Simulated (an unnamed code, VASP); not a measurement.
SnO: VASP beside the unnamed code

```
Sn O
1.0
     3.26212    0.00000    0.00000
     0.00000    5.61295    0.00000
     0.00000    0.00000    4.02291
Sn O
2 2
Direct
  0.00000 0.23379 0.52617
  0.50000 0.76621 0.02617
  0.00000 0.88536 0.72383
  0.50000 0.11464 0.22383
```

Alike in both runs: task single point; functional PBEsol; k mesh 10 × 6 × 8; occupations gaussian, width 0.05 eV; no spin polarisation.

|  | VASP | unnamed code |
| --- | --- | --- |
| version | VASP 6.6.1 | unnamed code |
| potentials or method | VASP PAW PBE potentials, release 64 (Sn_d, O) | scalar-relativistic, plane waves, PAW |
| plane-wave cutoff (eV) | 520 | 420 |
| valence electrons in the cell | 40 | 40 |

```csv
,VASP,unnamed code,unnamed code less VASP
gap on the k mesh at the Fermi level (eV),1.19,1.20,+0.012
least direct gap on the mesh (eV),1.65,1.67,+0.013
pressure (GPa),1.0,0.8,-0.25
"traceless stress, the component that is largest in VASP (GPa)",-1.02,-0.95,+0.067
rms of the force components (eV/Å),0.112,0.092,-0.0197
```

VASP's potentials were made for PBE, not for PBEsol. Atom by atom the forces differ by 0.037 eV/Å (rms over components). With one functional, cell and mesh, what is left measures potentials, basis and numerics.
